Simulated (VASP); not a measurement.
Write the native input for VASP 6.6.1 that does the following.

| Item | Value |
| --- | --- |
| Task | single point |
| Functional | LDA |
| Potentials or basis | VASP PAW LDA potentials, release 64 (Si, O) |
| Cutoff | 520 eV |
| k mesh | 6 × 6 × 4 |
| Occupations | gaussian, width 0.02 eV |
| Spin | no spin polarisation |
| Dipole correction | no |
| Further INCAR settings | ALGO = Normal; EDIFF = 1e-07; NBANDS = 44 |

The structure of SiO2 lies in POSCAR:

```
SiO2
1.0
    5.1654550948      0.0000000000      0.0000000000
   -2.5827275474      4.4734153342      0.0000000000
    0.0000000000      0.0000000000      8.4904346859
Si O
4 8
Direct
    0.6666666667      0.3333333333      0.9381360102
    0.6666666667      0.3333333333      0.5618639898
    0.3333333333      0.6666666667      0.0618639898
    0.3333333333      0.6666666667      0.4381360102
    0.0000000000      0.4463796320      0.0000000000
    0.4463796320      0.4463796320      0.5000000000
    0.5536203680      0.0000000000      0.5000000000
    0.5536203680      0.5536203680      0.0000000000
    0.0000000000      0.5536203680      0.5000000000
    0.6666666667      0.3333333333      0.7500000000
    0.3333333333      0.6666666667      0.2500000000
    0.4463796320      0.0000000000      0.0000000000
```

This cell differs from its parent crystal: biaxial strain in the a-b plane: +3.0 %, then relaxed in part.

The input as run:

INCAR

```
ALGO     = Normal         # electronic algorithm
EDIFF    = 1E-7           # SCF threshold, eV
ENCUT    = 520            # plane-wave cutoff, eV
GGA      = CA             # functional
ISIF     = 2              # what is computed and relaxed
ISMEAR   = 0              # smearing method
LASPH    = T              # aspherical terms in the spheres
LCHARG   = F              # write CHGCAR
LREAL    = F              # projectors in reciprocal space
LWAVE    = F              # write WAVECAR
NBANDS   = 44             # bands
NELM     = 80             # most SCF steps
PREC     = Accurate       # precision mode
SIGMA    = 0.02           # smearing width, eV
```

KPOINTS

```
k-points
0
Gamma
  6 6 4
```

Potentials or basis: VASP PAW LDA potentials, release 64 (Si, O).

Run with:

```sh
$ cat potpaw_LDA.64/Si/POTCAR potpaw_LDA.64/O/POTCAR > POTCAR
$ mpirun -np 1 vasp_std > vasp.out
```

It gave:

```json
{"Pressure": "-0.5 GPa", "Largest force": "0.012 eV/Å", "Band gap on the k mesh": "5.36 eV (least direct gap 5.37 eV)"}
```

Caveat: the cell differs from its parent crystal (biaxial strain in the a-b plane: +3.0 %, then relaxed in part).

It took 4.1 min on 1 thread of Intel(R) Xeon(R) Platinum 8259CL CPU @ 2.50GHz (Skylake/Cascade Lake) (shared host), peak memory 0.31 GiB.
